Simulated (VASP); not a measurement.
A run of VASP 6.6.1:

The input POSCAR:

```
Ag2O
1.0
    4.7080704749      0.0000000000      0.0000000000
    0.0000000000      4.7080704749      0.0000000000
    0.0000000000      0.0000000000      4.7080704749
Ag O
4 2
Direct
    0.2500000000      0.2500000000      0.2500000000
    0.2500000000      0.7500000000      0.7500000000
    0.7500000000      0.7500000000      0.2500000000
    0.7500000000      0.2500000000      0.7500000000
    0.0000000000      0.0000000000      0.0000000000
    0.5000000000      0.5000000000      0.5000000000
```

INCAR.step1

```
PREC     = Accurate       # precision mode
ENCUT    = 660            # plane-wave cutoff, eV
ISMEAR   = -1             # smearing method
SIGMA    = 0.02           # smearing width, eV
LREAL    = F              # projectors in reciprocal space
LASPH    = T              # aspherical terms in the spheres
NELM     = 120            # most SCF steps
NBANDS   = 37             # bands
GGA      = PE             # functional
ALGO     = Normal         # electronic algorithm
EDIFF    = 1E-5           # SCF threshold, eV
LWAVE    = T              # write WAVECAR
LCHARG   = F              # write CHGCAR
GGA_COMPAT= F
```

The input INCAR.step2:

```
PREC     = Accurate       # precision mode
ENCUT    = 660            # plane-wave cutoff, eV
EDIFF    = 1E-6           # SCF threshold, eV
ISMEAR   = -1             # smearing method
SIGMA    = 0.02           # smearing width, eV
LREAL    = F              # projectors in reciprocal space
LASPH    = T              # aspherical terms in the spheres
NELM     = 120            # most SCF steps
ALGO     = Normal         # electronic algorithm
ISIF     = 2              # what is computed and relaxed
LWAVE    = F              # write WAVECAR
LCHARG   = F              # write CHGCAR
METAGGA  = R2SCAN         # meta-GGA
LMIXTAU  = T            
NBANDS   = 37             # bands
ISTART   = 1            
GGA_COMPAT= F
```

Contents of KPOINTS:

```
regular mesh
0
Gamma
  4 4 4
```

Potentials or basis: VASP PAW PBE potentials, release 64 (Ag, O).

Command:

```bash
$ cat potpaw_PBE.64/Ag/POTCAR potpaw_PBE.64/O/POTCAR > POTCAR
$ cp INCAR.step1 INCAR
$ mpirun -np 1 vasp_std > vasp.out
$ cp INCAR.step2 INCAR
$ mpirun -np 1 vasp_std > vasp.out
```

Hardware: 1 thread of Intel(R) Xeon(R) 6975P-C (Granite Rapids), with other jobs on the host.

How long does it take, and how much memory?

Wall time 2.4 min on 1 thread of Intel(R) Xeon(R) 6975P-C (Granite Rapids) (shared host), peak memory 0.27 GiB. Counts: k points 10.
